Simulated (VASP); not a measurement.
# Ti3Si in VASP: relaxation of the atoms with PBE

Aim: the relaxation of the atoms of Ti3Si with PBE.

Everything below comes from runs of VASP 6.6.1. Logs are shortened: lines on timing, memory, paths and dates and some standing lists are left out, and cuts for length are marked.

## Step 1: The cell of the first run

The cell holds a slab with vacuum, 4 atoms: a = 2.908 Å, b = 2.908 Å, c = 19.306 Å, α = 90.00°, β = 90.00°, γ = 90.00°.

## Step 2: Relaxation of the atoms, PBE

Input file INCAR:

```
SYSTEM = Ti3Si
  PREC = Accurate
  ENCUT = 450
  EDIFF = 1E-7
  ISMEAR = 0
  SIGMA = 0.1
  LREAL = .FALSE.
  LASPH = .TRUE.
  NELM = 120
  ALGO = Normal
  ISIF = 2
  LWAVE = .FALSE.
  LCHARG = .FALSE.
  LDIPOL = .TRUE.
  IDIPOL = 3
  DIPOL = 0.5 0.5 0.360
  GGA = PE
  IBRION = 2
  NSW = 36
  EDIFFG = -0.025
  GGA_COMPAT = .FALSE.
  NELMIN = 4
  NELMDL = -8
```

Input file KPOINTS:

```
Automatic mesh
0
G
  9 9 1
  0 0 0
```

Input file POSCAR:

```
Ti3Si
1.0
    2.9075446931      0.0000000000      0.0000000000
    0.0000000000      2.9075446931      0.0000000000
    0.0000000000      0.0000000000     19.3059825779
Ti Si
3 1
Selective dynamics
Direct
    0.5000000000      0.5000000000      0.2071896617  F F F
    0.0000000000      0.0000000000      0.3057583565  F F F
    0.5000000000      0.5000000000      0.4043297225  F F F
    0.8333333333      0.8333333333      0.5210065660  F F T
```

Potentials or basis: VASP PAW PBE potentials, release 64 (Ti_sv, Si).

Launch:

```console
cat potpaw_PBE.64/Ti_sv/POTCAR potpaw_PBE.64/Si/POTCAR > POTCAR
mpirun -np 1 vasp_std > vasp.out
```

OUTCAR:

```text
SYSTEM = Ti3Si
   PREC = Accurate
   ENCUT = 450
   EDIFF = 1E-7
   ISMEAR = 0
   LREAL = .FALSE.
   LASPH = .TRUE.
   NELM = 120
   ISIF = 2
   GGA = PE
   IBRION = 2
   NSW = 36
   EDIFFG = -0.025
   NELMIN = 4
   NELMDL = -8

 ion  position               nearest neighbor table
   1  0.500  0.500  0.207-   2 2.80   2 2.80   2 2.80   2 2.80
   2  0.000  0.000  0.306-   1 2.80   1 2.80   1 2.80   1 2.80   3 2.80   3 2.80   3 2.80   3 2.80

   3  0.500  0.500  0.404-   4 2.64   2 2.80   2 2.80   2 2.80   2 2.80
   4  0.833  0.833  0.521-   3 2.64

  LATTYP: Found a simple tetragonal cell.
 ALAT       =     2.9075446931
 C/A-ratio  =     6.6399607283

  Lattice vectors:

 A1 = (   2.9075446931,   0.0000000000,   0.0000000000)
 A2 = (   0.0000000000,   2.9075446931,   0.0000000000)
 A3 = (   0.0000000000,   0.0000000000,  19.3059825779)

Analysis of symmetry for initial positions (statically):
=====================================================================
 Subroutine PRICEL returns:
 Original cell was already a primitive cell.

 Routine SETGRP: Setting up the symmetry group for a
 simple tetragonal supercell.

 Subroutine GETGRP returns: Found  2 space group operations
 (whereof  2 operations were pure point group operations)
 out of a pool of 16 trial point group operations.

The static configuration has the point symmetry C_1h.

Analysis of symmetry for dynamics (positions and initial velocities):
=====================================================================
 Subroutine PRICEL returns:
 Original cell was already a primitive cell.

 Routine SETGRP: Setting up the symmetry group for a
 simple tetragonal supercell.

 Subroutine GETGRP returns: Found  2 space group operations
 (whereof  2 operations were pure point group operations)
 out of a pool of 16 trial point group operations.

The dynamic configuration has the point symmetry C_1h.

Analysis of constrained symmetry for selective dynamics:
=====================================================================
 Subroutine PRICEL returns:
 Original cell was already a primitive cell.

 Routine SETGRP: Setting up the symmetry group for a
 simple tetragonal supercell.

 Subroutine GETGRP returns: Found  2 space group operations
 (whereof  2 operations were pure point group operations)
 out of a pool of 16 trial point group operations.

The constrained configuration has the point symmetry C_1h.

 Subroutine INISYM returns: Found  2 space group operations
 (whereof  2 operations are pure point group operations),
 and found     1 'primitive' translations

----------------------------------------------------------------------------------------

                                     Primitive cell

  volume of cell :     163.2092

  direct lattice vectors                    reciprocal lattice vectors
     2.907544693  0.000000000  0.000000000     0.343932804  0.000000000  0.000000000
     0.000000000  2.907544693  0.000000000     0.000000000  0.343932804  0.000000000
     0.000000000  0.000000000 19.305982578     0.000000000  0.000000000  0.051797415

  length of vectors
     2.907544693  2.907544693 19.305982578     0.343932804  0.343932804  0.051797415

  position of ions in fractional coordinates (direct lattice)
     0.500000000  0.500000000  0.207189662
     0.000000000  0.000000000  0.305758357
     0.500000000  0.500000000  0.404329723
     0.833333333  0.833333333  0.521006566

  ion indices of the primitive-cell ions
   primitive index   ion index
                 1           1
                 2           2
                 3           3
                 4           4

----------------------------------------------------------------------------------------

 KPOINTS: Automatic mesh

Automatic generation of k-mesh.
 Grid dimensions read from file:
 generate k-points for:    9    9    1

 Generating k-lattice:

  Cartesian coordinates                     Fractional coordinates (reciprocal lattice)
     0.038214756  0.000000000  0.000000000     0.111111111  0.000000000  0.000000000
     0.000000000  0.038214756  0.000000000     0.000000000  0.111111111  0.000000000
     0.000000000  0.000000000  0.051797415     0.000000000  0.000000000  1.000000000

  Length of vectors
     0.038214756  0.038214756  0.051797415

  Shift w.r.t. Gamma in fractional coordinates (k-lattice)
     0.000000000  0.000000000  0.000000000

 Subroutine IBZKPT returns following result:
 ===========================================

 Found     25 irreducible k-points:

 Following reciprocal coordinates:
            Coordinates               Weight
  0.000000  0.000000  0.000000      1.000000
  0.111111  0.000000  0.000000      4.000000
  0.222222  0.000000  0.000000      4.000000
  0.333333  0.000000  0.000000      4.000000
  0.444444  0.000000  0.000000      4.000000
  0.111111  0.111111  0.000000      2.000000
[... 16 lines left out ...]
 -0.333333  0.444444  0.000000      4.000000
  0.444444  0.444444  0.000000      2.000000
   k-points           NKPTS =     25   k-points in BZ     NKDIM =     25   number of bands    NBANDS=     24
   number of dos      NEDOS =    301   number of ions     NIONS =      4
   total plane-waves  NPLWV =  56000
   dimension x,y,z NGX =    20 NGY =   20 NGZ =  140
   dimension x,y,z NGXF=    40 NGYF=   40 NGZF=  280
   ions per type =               3   1
   NGX,Y,Z   is equivalent  to a cutoff of  11.44, 11.44, 12.06 a.u.
   NGXF,Y,Z  is equivalent  to a cutoff of  22.87, 22.87, 24.11 a.u.
 SYSTEM =  Ti3Si
   PREC   = accura    normal or accurate (medium, high low for compatibility)
   ISTART =      0    job   : 0-new  1-cont  2-samecut
   ICHARG =      2    charge: 1-file 2-atom 10-const
   ISPIN  =      1    spin polarized calculation?
   LNONCOLLINEAR =      F non collinear calculations
   LSORBIT =      F    spin-orbit coupling
   LASPH  =      T    aspherical Exc in radial PAW
   ENCUT  =  450.0 eV  33.07 Ry    5.75 a.u.   5.03  5.03 33.39*2*pi/ulx,y,z
   NELM   =    120;   NELMIN=  4; NELMDL= -8     # of ELM steps
   EDIFF  = 0.1E-06   stopping-criterion for ELM
   LREAL  =      F    real-space projection
   EDIFFG = -.3E-01   stopping-criterion for IOM
   NSW    =     36    number of steps for IOM
   IBRION =      2    ionic relax: 0-MD 1-quasi-New 2-CG
   NFREE  =      1    steps in history (QN), initial steepest desc. (CG)
   ISIF   =      2    stress and relaxation
   ISYM   =      2    0-nonsym 1-usesym 2-fastsym
   POTIM  = 0.5000    time-step for ionic-motion
   TEBEG  =    0.0;   TEEND  =   0.0 temperature during run
   PSTRESS=    0.0 pullay stress
   NELECT =      40.0000    total number of electrons
   NUPDOWN=      -1.0000    fix difference up-down
   EMIN   =  10.00;   EMAX   =-10.00  energy-range for DOS
   EFERMI =   0.00;   METHOD = LEGACY
   ISMEAR =     0;   SIGMA  =   0.10  broadening in eV -4-tet -1-fermi 0-gaus
   EFERMI_NEDOS =   21; number of points for ismear=-14 and -15
   IALGO  =     38    algorithm
   IMIX   =      4    mixing-type and parameters
     AMIX     =   0.40;   BMIX     =  1.00
     AMIX_MAG =   1.60;   BMIX_MAG =  1.00
  volume/ion in A,a.u.               =      40.80       275.35
  Fermi-wavevector in a.u.,A,eV,Ry     =   1.024503  1.936030 14.280764  1.049607
  Thomas-Fermi vector in A             =   2.158294
   LORBIT       =      0    0 simple, 1 ext, 2 COOP (PROOUT), +10 PAW based schemes
   GGA     = PE    functional components
   LHFCALC =     F    Hartree Fock is set to
   AEXX    =    0.0000 exact exchange contribution
   IVDW    =     0    specifies the selected vdW correction
   LEPSILON=     F    determine dielectric tensor
   LRPA    =     F    only Hartree local field effects (RPA)
 conjugate gradient relaxation of ions
 non-spin polarized calculation
 Gauss-broadening in eV      SIGMA  =   0.10
  energy-cutoff  :      450.00
  volume of cell :      163.21
 maximum number of plane-waves:      3564
   NGX = 11   NGY = 11   NGZ = 67

 dipolmoment           0.000000      0.000000     -0.247152 electrons x Angstroem

--------------------------------------- Ionic step        1  -------------------------------------------

 number of electron      40.0000032 magnetization

 Free energy of the ion-electron system (eV)
  ---------------------------------------------------
  ext. energy  EPLUGINS =         0.00000000
  ---------------------------------------------------
  free energy    TOTEN  =       -27.11604867 eV

  energy without entropy =      -27.07337627  energy(sigma->0) =      -27.09471247

------------------------ aborting loop because EDIFF is reached ----------------------------------------

  FORCE on cell =-STRESS in cart. coord.  units (eV):
  Direction    XX          YY          ZZ          XY          YZ          ZX
  --------------------------------------------------------------------------------------
  -------------------------------------------------------------------------------------
  Total       -3.5929346     -3.5929346      0.4985775      0.3597589      0.9086484      0.9086487
  in kB      -35.2707902    -35.2707902      4.8943899      3.5316484      8.9199356      8.9199389
  external PRESSURE =     -21.8823969 kB  Pullay stress =       0.0000000 kB
[... 99 lines left out ...]
  energy  without entropy=      -27.0754102839  energy(sigma->0) =      -27.09688257

--------------------------------------- Ionic step        4  -------------------------------------------

 number of electron      40.0000032 magnetization

 dipolmoment           0.000000      0.000000      0.075790 electrons x Angstroem

 Free energy of the ion-electron system (eV)
  ---------------------------------------------------
  ext. energy  EPLUGINS =         0.00000000
  ---------------------------------------------------
  free energy    TOTEN  =       -27.11942451 eV

  energy without entropy =      -27.07659816  energy(sigma->0) =      -27.09801134

 E-fermi :   0.8736     XC(G=0):  -5.7381

 val. band max:        0.8671974668   @ k =   0.0000   0.0000   0.0000
 cond. band min:       0.8817626148   @ k =   0.3333   0.3333   0.0000
 fundamental gap:      0.0145651480
 Fermi energy:         0.8735719795

 k-point     1 :       0.0000    0.0000    0.0000
  band No.  band energies     occupation
      1     -55.9514      2.00000
      2     -55.7519      2.00000
      3     -55.5129      2.00000
      4     -32.3773      2.00000
      5     -32.1162      2.00000
      6     -31.9912      2.00000
[... 637 lines left out ...]
     23       2.4913      0.00000
     24       2.9436      0.00000

 [... further k-points ...]

------------------------ aborting loop because EDIFF is reached ----------------------------------------

 vacuum level on the upper side and lower side of the slab       (xc-potential included)         0.664        -0.996

  FORCE on cell =-STRESS in cart. coord.  units (eV):
  Direction    XX          YY          ZZ          XY          YZ          ZX
  --------------------------------------------------------------------------------------
  -------------------------------------------------------------------------------------
  Total       -3.3897462     -3.3897462      0.8494211      0.4046332      1.0424986      1.0424989
  in kB      -33.2761484    -33.2761484      8.3385190      3.9721658     10.2339043     10.2339072
  external PRESSURE =     -19.4045926 kB  Pullay stress =       0.0000000 kB

 VOLUME and BASIS-vectors are now :
 -----------------------------------------------------------------------------
  energy-cutoff  :      450.00
  volume of cell :      163.21
      direct lattice vectors                 reciprocal lattice vectors
     2.907544693  0.000000000  0.000000000     0.343932804  0.000000000  0.000000000
     0.000000000  2.907544693  0.000000000     0.000000000  0.343932804  0.000000000
     0.000000000  0.000000000 19.305982578     0.000000000  0.000000000  0.051797415
[... 10 lines left out ...]
  FREE ENERGIE OF THE ION-ELECTRON SYSTEM (eV)
  ---------------------------------------------------
  free  energy   TOTEN  =       -27.1194245112 eV

  energy  without entropy=      -27.0765981603  energy(sigma->0) =      -27.09801134

 reached required accuracy - stopping structural energy minimisation

 vacuum level on the upper side and lower side of the slab         6.104         4.401
```

Wall time 4.4 min (1 thread of Intel Xeon Platinum 8488C (Sapphire Rapids), shared host); peak memory 0.25 GiB.

What came out:

```yaml
Free_energy: -27.1194 eV
Energy_gained_by_relaxing: 0.8 meV/atom
Ionic_steps: 4
Band_gap_on_the_k_mesh: zero (bands 20 and 21 overlap by 0.18 eV)
```

Step by step:
```csv
step,energy change (eV),largest force on free atoms (eV/Å),pressure (GPa)
1,0.0000,0.1229,-2.19
2,-0.0007,0.1102,-2.16
3,-0.0023,0.0711,-2.09
4,-0.0034,0.0127,-1.94
```

Final structure:
```yaml
crystal:
  lattice:
    - [2.90754, 0.00000, 0.00000]
    - [0.00000, 2.90754, 0.00000]
    - [0.00000, 0.00000, 19.30598]
  atoms:
    - { symbol: Ti, position: [0.50000, 0.50000, 0.20719] }
    - { symbol: Ti, position: [0.00000, 0.00000, 0.30576] }
    - { symbol: Ti, position: [0.50000, 0.50000, 0.40433] }
    - { symbol: Si, position: [0.83333, 0.83333, 0.51794] }
```

Levels at points of the mesh, in eV from the Fermi level:
| k point | band 18 | band 19 | band 20 | band 21 | band 22 | band 23 |
| --- | --- | --- | --- | --- | --- | --- |
| (0.00, 0.00, 0.00) | -0.92 | -0.62 | -0.01 | 0.73 | 1.07 | 1.08 |
